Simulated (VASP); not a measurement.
# Be3TeSe2 (P-3m1) in VASP: single point with PBE

Aim: the single point of Be3TeSe2 with PBE.

Everything below comes from runs of VASP 6.6.1. Logs are shortened: lines on timing, memory, paths and dates and some standing lists are left out, and cuts for length are marked.

### Step 1. The cell of the first run

It takes space group P-3m1 (No. 164, trigonal). Conventional cell: a = 3.751 Å, b = 3.751 Å, c = 10.001 Å, α = 90.00°, β = 90.00°, γ = 120.00°. Be (site symmetry 3m) has 4 Se at 2.26 to 2.30 Å and 6 Be at 2.32 to 2.72 Å within 3.0 Å. Be (site symmetry -3m) has 6 Be at 2.32 Å and 6 Se at 2.62 Å within 3.1 Å. Within 4.9 Å of Te (site symmetry -3m) lie 6 Te at 3.75 Å and 6 Se at 4.14 Å and 6 Be at 4.71 Å. Se (site symmetry 3m) has 7 Be at 2.26 to 2.62 Å within 3.0 Å.

### Step 2. Single point, PBE

Contents of INCAR:

```
SYSTEM = Be3TeSe2
PREC = Accurate
ENCUT = 600
EDIFF = 1E-6
ISMEAR = 0
SIGMA = 0.15
LREAL = .FALSE.
LASPH = .TRUE.
NELM = 120
ALGO = Normal
ISIF = 2
LWAVE = .FALSE.
LCHARG = .FALSE.
GGA = PE
NBANDS = 21
GGA_COMPAT = .FALSE.
```

Contents of KPOINTS:

```
Automatic mesh
0
G
  3 3 2
  0 0 0
```

Contents of POSCAR:

```
Be3TeSe2
1.0
    3.7507863668     -0.0000000024      0.0000000000
   -1.8753931813      3.2482762790      0.0000000000
    0.0000000000      0.0000000000     10.0006638149
Be Te Se
3 1 2
Direct
    0.3333333333      0.6666666667      0.5820164272
    0.6666666667      0.3333333333      0.4179835728
    0.0000000000      0.0000000000      0.5000000000
    0.0000000000      0.0000000000      0.0000000000
    0.3333333333      0.6666666667      0.3524807423
    0.6666666667      0.3333333333      0.6475192577
```

Potentials or basis: VASP PAW PBE potentials, release 64 (Be, Te, Se).

Launch:

```console
$ cat potpaw_PBE.64/Be/POTCAR potpaw_PBE.64/Te/POTCAR potpaw_PBE.64/Se/POTCAR > POTCAR
$ mpirun -np 1 vasp_std > vasp.out
```

OUTCAR:

```text
SYSTEM = Be3TeSe2
   PREC = Accurate
   ENCUT = 600
   EDIFF = 1E-6
   ISMEAR = 0
   LREAL = .FALSE.
   LASPH = .TRUE.
   NELM = 120
   ISIF = 2
   GGA = PE

 ion  position               nearest neighbor table
   1  0.333  0.667  0.582-   6 2.26   6 2.26   6 2.26   5 2.30   3 2.32   3 2.32   3 2.32
   2  0.667  0.333  0.418-   5 2.26   5 2.26   5 2.26   6 2.30   3 2.32   3 2.32   3 2.32
   3  0.000  0.000  0.500-   1 2.32   2 2.32   1 2.32   2 2.32   2 2.32   1 2.32
   4  0.000  0.000  0.000-
   5  0.333  0.667  0.352-   2 2.26   2 2.26   2 2.26   1 2.30
   6  0.667  0.333  0.648-   1 2.26   1 2.26   1 2.26   2 2.30

  LATTYP: Found a hexagonal cell.
 ALAT       =     3.7507863668
 C/A-ratio  =     2.6662845699

  Lattice vectors:

 A1 = (   3.7507863668,  -0.0000000024,   0.0000000000)
 A2 = (  -1.8753931813,   3.2482762790,   0.0000000000)
 A3 = (   0.0000000000,   0.0000000000,  10.0006638149)

Analysis of symmetry for initial positions (statically):
=====================================================================
 Subroutine PRICEL returns:
 Original cell was already a primitive cell.

 Routine SETGRP: Setting up the symmetry group for a
 hexagonal supercell.

 Subroutine GETGRP returns: Found 12 space group operations
 (whereof 12 operations were pure point group operations)
 out of a pool of 24 trial point group operations.

The static configuration has the point symmetry D_3d.

Analysis of symmetry for dynamics (positions and initial velocities):
=====================================================================
 Subroutine PRICEL returns:
 Original cell was already a primitive cell.

 Routine SETGRP: Setting up the symmetry group for a
 hexagonal supercell.

 Subroutine GETGRP returns: Found 12 space group operations
 (whereof 12 operations were pure point group operations)
 out of a pool of 24 trial point group operations.

The dynamic configuration has the point symmetry D_3d.

 Subroutine INISYM returns: Found 12 space group operations
 (whereof 12 operations are pure point group operations),
 and found     1 'primitive' translations

----------------------------------------------------------------------------------------

                                     Primitive cell

  volume of cell :     121.8440

  direct lattice vectors                    reciprocal lattice vectors
     3.750786367 -0.000000002  0.000000000     0.266610759  0.153927793  0.000000000
    -1.875393181  3.248276279  0.000000000     0.000000000  0.307855587  0.000000000
     0.000000000  0.000000000 10.000663815     0.000000000  0.000000000  0.099993362

  length of vectors
     3.750786367  3.750786367 10.000663815     0.307855587  0.307855587  0.099993362

  position of ions in fractional coordinates (direct lattice)
     0.333333333  0.666666667  0.582016427
     0.666666667  0.333333333  0.417983573
     0.000000000  0.000000000  0.500000000
     0.000000000  0.000000000  0.000000000
     0.333333333  0.666666667  0.352480742
     0.666666667  0.333333333  0.647519258

  ion indices of the primitive-cell ions
   primitive index   ion index
                 1           1
                 2           2
                 3           3
                 4           4
                 5           5
                 6           6

----------------------------------------------------------------------------------------

 KPOINTS: Automatic mesh

Automatic generation of k-mesh.
 Grid dimensions read from file:
 generate k-points for:    3    3    2

 Generating k-lattice:

  Cartesian coordinates                     Fractional coordinates (reciprocal lattice)
     0.088870253  0.051309264  0.000000000     0.333333333 -0.000000000  0.000000000
     0.000000000  0.102618529  0.000000000    -0.000000000  0.333333333  0.000000000
     0.000000000  0.000000000  0.049996681     0.000000000  0.000000000  0.500000000

  Length of vectors
     0.102618529  0.102618529  0.049996681

  Shift w.r.t. Gamma in fractional coordinates (k-lattice)
     0.000000000  0.000000000  0.000000000

 Subroutine IBZKPT returns following result:
 ===========================================

 Found      6 irreducible k-points:

 Following reciprocal coordinates:
            Coordinates               Weight
  0.000000  0.000000  0.000000      1.000000
  0.333333 -0.000000  0.000000      6.000000
  0.333333  0.333333  0.000000      2.000000
  0.000000  0.000000  0.500000      1.000000
  0.333333 -0.000000  0.500000      6.000000
  0.333333  0.333333  0.500000      2.000000
   k-points           NKPTS =      6   k-points in BZ     NKDIM =      6   number of bands    NBANDS=     21
   number of dos      NEDOS =    301   number of ions     NIONS =      6
   total plane-waves  NPLWV =  72000
   dimension x,y,z NGX =    30 NGY =   30 NGZ =   80
   dimension x,y,z NGXF=    60 NGYF=   60 NGZF=  160
   ions per type =               3   1   2
   NGX,Y,Z   is equivalent  to a cutoff of  13.30, 13.30, 13.30 a.u.
   NGXF,Y,Z  is equivalent  to a cutoff of  26.59, 26.59, 26.60 a.u.
 SYSTEM =  Be3TeSe2
   PREC   = accura    normal or accurate (medium, high low for compatibility)
   ISTART =      0    job   : 0-new  1-cont  2-samecut
   ICHARG =      2    charge: 1-file 2-atom 10-const
   ISPIN  =      1    spin polarized calculation?
   LNONCOLLINEAR =      F non collinear calculations
   LSORBIT =      F    spin-orbit coupling
   LASPH  =      T    aspherical Exc in radial PAW
   ENCUT  =  600.0 eV  44.10 Ry    6.64 a.u.   7.49  7.49 19.97*2*pi/ulx,y,z
   NELM   =    120;   NELMIN=  2; NELMDL= -5     # of ELM steps
   EDIFF  = 0.1E-05   stopping-criterion for ELM
   LREAL  =      F    real-space projection
   EDIFFG = 0.1E-04   stopping-criterion for IOM
   NSW    =      0    number of steps for IOM
   IBRION =     -1    ionic relax: 0-MD 1-quasi-New 2-CG
   NFREE  =      0    steps in history (QN), initial steepest desc. (CG)
   ISIF   =      2    stress and relaxation
   ISYM   =      2    0-nonsym 1-usesym 2-fastsym
   POTIM  = 0.5000    time-step for ionic-motion
   TEBEG  =    0.0;   TEEND  =   0.0 temperature during run
   PSTRESS=    0.0 pullay stress
   NELECT =      24.0000    total number of electrons
   NUPDOWN=      -1.0000    fix difference up-down
   EMIN   =  10.00;   EMAX   =-10.00  energy-range for DOS
   EFERMI =   0.00;   METHOD = LEGACY
   ISMEAR =     0;   SIGMA  =   0.15  broadening in eV -4-tet -1-fermi 0-gaus
   EFERMI_NEDOS =   21; number of points for ismear=-14 and -15
   IALGO  =     38    algorithm
   IMIX   =      4    mixing-type and parameters
     AMIX     =   0.40;   BMIX     =  1.00
     AMIX_MAG =   1.60;   BMIX_MAG =  1.00
  volume/ion in A,a.u.               =      20.31       137.04
  Fermi-wavevector in a.u.,A,eV,Ry     =   0.952527  1.800015 12.344665  0.907307
  Thomas-Fermi vector in A             =   2.081098
   LORBIT       =      0    0 simple, 1 ext, 2 COOP (PROOUT), +10 PAW based schemes
   GGA     = PE    functional components
   LHFCALC =     F    Hartree Fock is set to
   AEXX    =    0.0000 exact exchange contribution
   IVDW    =     0    specifies the selected vdW correction
   LEPSILON=     F    determine dielectric tensor
   LRPA    =     F    only Hartree local field effects (RPA)
 non-spin polarized calculation
 Gauss-broadening in eV      SIGMA  =   0.15
  energy-cutoff  :      600.00
  volume of cell :      121.84
 maximum number of plane-waves:      4096
 NGX is ok and might be reduce to    30
   NGX = 15   NGY = 15   NGZ = 39

 number of electron      24.0000001 magnetization

 Free energy of the ion-electron system (eV)
  ---------------------------------------------------
  ext. energy  EPLUGINS =         0.00000000
  ---------------------------------------------------
  free energy    TOTEN  =       -20.45752546 eV

  energy without entropy =      -20.43567079  energy(sigma->0) =      -20.44659813

 E-fermi :   4.4321     XC(G=0):  -8.9241

 val. band max:        4.3085053152   @ k =   0.0000   0.0000   0.5000
 cond. band min:       4.6093354246   @ k =   0.3333  -0.0000   0.0000
 fundamental gap:      0.3008301094
 Fermi energy:         4.4320601761

 k-point     1 :       0.0000    0.0000    0.0000
  band No.  band energies     occupation
      1     -11.6739      2.00000
      2     -10.3931      2.00000
      3      -7.0179      2.00000
      4      -2.8354      2.00000
      5       0.5196      2.00000
      6       0.5196      2.00000
[... 13 lines left out ...]
     20      10.2134      0.00000
     21      10.3541      0.00000

 k-point     2 :       0.3333   -0.0000    0.0000
  band No.  band energies     occupation
      1     -10.8990      2.00000
      2     -10.0098      2.00000
      3      -6.1664      2.00000
      4      -3.2379      2.00000
      5      -2.5341      2.00000
      6      -1.2350      2.00000
[... 13 lines left out ...]
     20      10.2921      0.00000
     21      10.3980      0.00000

 k-point     3 :       0.3333    0.3333    0.0000
  band No.  band energies     occupation
      1     -10.1003      2.00000
      2     -10.1003      2.00000
      3      -5.5961      2.00000
      4      -3.6735      2.00000
      5      -2.7584      2.00000
      6      -2.7584      2.00000
[... 13 lines left out ...]
     20      10.8022      0.00000
     21      10.8022      0.00000

 k-point     4 :       0.0000    0.0000    0.5000
  band No.  band energies     occupation
      1     -11.6728      2.00000
      2     -10.3967      2.00000
      3      -7.0026      2.00000
      4      -2.9323      2.00000
      5       0.5195      2.00000
      6       0.5195      2.00000
[... 13 lines left out ...]
     20       9.5294      0.00000
     21      10.7988      0.00000

 k-point     5 :       0.3333   -0.0000    0.5000
  band No.  band energies     occupation
      1     -10.8984      2.00000
      2     -10.0111      2.00000
      3      -6.1631      2.00000
      4      -3.2327      2.00000
      5      -2.5363      2.00000
      6      -1.2346      2.00000
[... 13 lines left out ...]
     20      10.3795      0.00000
     21      10.6612      0.00000

 k-point     6 :       0.3333    0.3333    0.5000
  band No.  band energies     occupation
      1     -10.1003      2.00000
      2     -10.1003      2.00000
      3      -5.5948      2.00000
      4      -3.6829      2.00000
      5      -2.7624      2.00000
      6      -2.7624      2.00000
[... 13 lines left out ...]
     20      10.1730      0.00000
     21      10.1730      0.00000

------------------------ aborting loop because EDIFF is reached ----------------------------------------

  FORCE on cell =-STRESS in cart. coord.  units (eV):
  Direction    XX          YY          ZZ          XY          YZ          ZX
  --------------------------------------------------------------------------------------
  -------------------------------------------------------------------------------------
  Total       -0.0148552     -0.0148552      0.3219836     -0.0000000      0.0000000     -0.0000000
  in kB       -0.1953369     -0.1953369      4.2338961     -0.0000000      0.0000000     -0.0000000
  external PRESSURE =       1.2810741 kB  Pullay stress =       0.0000000 kB

 VOLUME and BASIS-vectors are now :
 -----------------------------------------------------------------------------
  energy-cutoff  :      600.00
  volume of cell :      121.84
      direct lattice vectors                 reciprocal lattice vectors
     3.750786367 -0.000000002  0.000000000     0.266610759  0.153927793  0.000000000
    -1.875393181  3.248276279  0.000000000     0.000000000  0.307855587  0.000000000
     0.000000000  0.000000000 10.000663815     0.000000000  0.000000000  0.099993362

 POSITION                                       TOTAL-FORCE (eV/Angst)
 -----------------------------------------------------------------------------------
      0.00000      2.16552      5.82055        -0.000000      0.000000      0.020532
      1.87539      1.08276      4.18011         0.000000      0.000000     -0.020532
      0.00000      0.00000      5.00033        -0.000000      0.000000      0.000000
      0.00000      0.00000      0.00000        -0.000000      0.000000      0.000000
      0.00000      2.16552      3.52504         0.000000      0.000000     -0.019901
      1.87539      1.08276      6.47562        -0.000000     -0.000000      0.019901
 -----------------------------------------------------------------------------------
    total drift:                               -0.000000      0.000000     -0.000000

  FREE ENERGIE OF THE ION-ELECTRON SYSTEM (eV)
  ---------------------------------------------------
  free  energy   TOTEN  =       -20.4575254639 eV

  energy  without entropy=      -20.4356707879  energy(sigma->0) =      -20.44659813
```

Wall time 26 s (1 thread of Intel Xeon Platinum 8488C (Sapphire Rapids), shared host); peak memory 0.25 GiB.

What came out:

| Item | Value |
| --- | --- |
| Free energy | -20.4575 eV |
| Pressure | 0.1 GPa |
| Largest force | 0.021 eV/Å |
| Band gap on the k mesh | 0.30 eV, indirect (least direct gap 0.49 eV) |

Forces on the atoms (eV/Å):
```
Be   0.000  0.000  0.021
Be   0.000  0.000 -0.021
Be   0.000  0.000  0.000
Te   0.000  0.000  0.000
Se   0.000  0.000 -0.020
Se   0.000  0.000  0.020
```

Caveat: the k points lie up to 0.64 Å⁻¹ apart; spin-orbit coupling is left out, which moves the levels of the heavy elements; this functional lacks dispersion, which binds the layers, so the pressure and a relaxed spacing across them are unreliable. A k mesh can miss the band edges.
